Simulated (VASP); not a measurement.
Set up this calculation in VASP 6.6.1, as the native input.

```yaml
Task: single point
Functional: PBEsol
Potentials_or_basis: VASP PAW PBE potentials, release 64 (Na_pv, F)
Cutoff: 600 eV
k_mesh: 8 × 8 × 8
Occupations: gaussian, width 0.1 eV
Spin: no spin polarisation
Dipole_correction: no
Further_INCAR_settings: ALGO = Normal; EDIFF = 1e-06; NBANDS = 14
```

The structure of NaF lies in POSCAR:

```
NaF
1.0
    2.3785193017      0.0000000000      0.0000000000
    0.0000000000      2.3785193017      0.0000000000
    0.0000000000      0.0000000000      2.3785193017
Na F
1 1
Direct
    0.0000000000      0.0000000000      0.0000000000
    0.5000000000      0.5000000000      0.5000000000
```

One way to write it, as run:

INCAR

```
SYSTEM = NaF
PREC     = Accurate       ! precision mode
ENCUT    = 600            ! plane-wave cutoff, eV
EDIFF    = 1E-6           ! SCF threshold, eV
ISMEAR   = 0              ! smearing method
SIGMA    = 0.1            ! smearing width, eV
LREAL    = .FALSE.        ! projectors in reciprocal space
LASPH    = .TRUE.         ! aspherical terms in the spheres
NELM     = 120            ! most SCF steps
ALGO     = Normal         ! electronic algorithm
ISIF     = 2              ! what is computed and relaxed
LWAVE    = .FALSE.        ! write WAVECAR
LCHARG   = .TRUE.         ! write CHGCAR
GGA      = PS             ! functional
LELF     = .TRUE.         ! ELF
LVHAR    = .TRUE.       
NBANDS   = 14             ! bands
GGA_COMPAT= .FALSE.
```

KPOINTS

```
regular mesh
0
G
  8 8 8
  0 0 0
```

Potentials or basis: VASP PAW PBE potentials, release 64 (Na_pv, F).

The run is started by

```sh
$ cat potpaw_PBE.64/Na_pv/POTCAR potpaw_PBE.64/F/POTCAR > POTCAR
$ mpirun -np 1 vasp_std > vasp.out
```

Results of the run:

| Property | Result |
| --- | --- |
| Pressure | 90.4 GPa |
| Band gap on the k mesh | 10.53 eV (least direct gap 11.08 eV) |

Caveat: the cell stands under pressure; the PAW data sets were made with another functional, which shifts forces and pressure a little.

Wall time 5 s on 1 thread of AMD EPYC 7R13 Processor (Zen 3), on a shared host, peak memory 0.09 GiB.
